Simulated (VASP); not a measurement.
**MgS: single point with PBEsol**

The system is MgS.

```
CELL_PARAMETERS angstrom
0.00000 2.82589 2.82589
2.82589 0.00000 2.82589
2.82589 2.82589 0.00000
ATOMIC_POSITIONS crystal
Mg 0.00000 0.00000 0.00000
S 0.75000 0.75000 0.75000
```

```json
{"Program": "VASP 6.6.1", "Task": "single point", "Functional": "PBEsol", "Potentials or basis": "VASP PAW PBE potentials, release 64 (Mg, S)", "Cutoff": "600 eV", "k mesh": "8 × 8 × 8", "Occupations": "gaussian, width 0.01 eV", "Spin": "no spin polarisation"}
```

```json
{"Pressure": "-0.1 GPa", "Band gap on the k mesh": "3.32 eV"}
```

Levels at points of the mesh, in eV from the valence-band top:
| k point | band 1 | band 2 | band 3 | band 4 | band 5 | band 6 | band 7 | band 8 |
| --- | --- | --- | --- | --- | --- | --- | --- | --- |
| (0.00, 0.00, 0.00) | -11.29 | 0.00 | 0.00 | 0.00 | 3.32 | 7.89 | 7.89 | 7.89 |
| (0.50, 0.00, 0.00) | -10.59 | -3.20 | -0.33 | -0.33 | 5.01 | 7.55 | 7.55 | 8.45 |
| (0.50, 0.50, 0.00) | -10.36 | -2.87 | -1.06 | -1.06 | 3.71 | 5.55 | 11.08 | 12.20 |

Wall time 15 s on 1 thread of Intel Xeon 8481C (shared host), peak memory 0.18 GiB.

Caveat: the PAW data sets were made with another functional, which shifts forces and pressure a little. A k mesh can miss the band edges.
